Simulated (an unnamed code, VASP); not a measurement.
One calculation of K2RbYCl6, two programs

```xyz
10
Lattice="0.0000 5.5086 5.5086 5.5086 0.0000 5.5086 5.5086 5.5086 0.0000" Properties=species:S:1:pos:R:3 pbc="T T T"
K     8.2629    8.2629    8.2629
K     2.7543    2.7543    2.7543
Rb    5.5086    5.5086    5.5086
Y     0.0000    0.0000    0.0000
Cl    2.5674    5.5086    5.5086
Cl    5.5086    5.5086    2.5674
Cl    8.4498    5.5086    5.5086
Cl    5.5086    2.5674    5.5086
Cl    5.5086    8.4498    5.5086
Cl    5.5086    5.5086    8.4498
```

Alike in both runs: functional LDA; k mesh 4 × 4 × 4; no spin polarisation.

The unnamed code relaxed the structure, and its values are those at the end. VASP's run is a single point on that final structure, the one shown.

|  | VASP | unnamed code |
| --- | --- | --- |
| version | VASP 6.6.1 | unnamed code |
| potentials or method | VASP PAW LDA potentials, release 64 (K_sv, Rb_sv, Y_sv, Cl), cutoff 520 eV | plane waves, PAW |
| occupations | gaussian, width 0.01 eV | fixed |
| valence electrons in the cell | 80 | 80 |

The unnamed code gave:

```
pressure (GPa)                     : 0.0
rms of the force components (eV/Å) : 0.004
```

Question: Estimate VASP's values.

Answer: Pressure (GPa): 0.0; rms of the force components (eV/Å): 0.008.

LDA's correlation is that of Perdew and Zunger in VASP and of Perdew and Wang (1992) in the unnamed code.
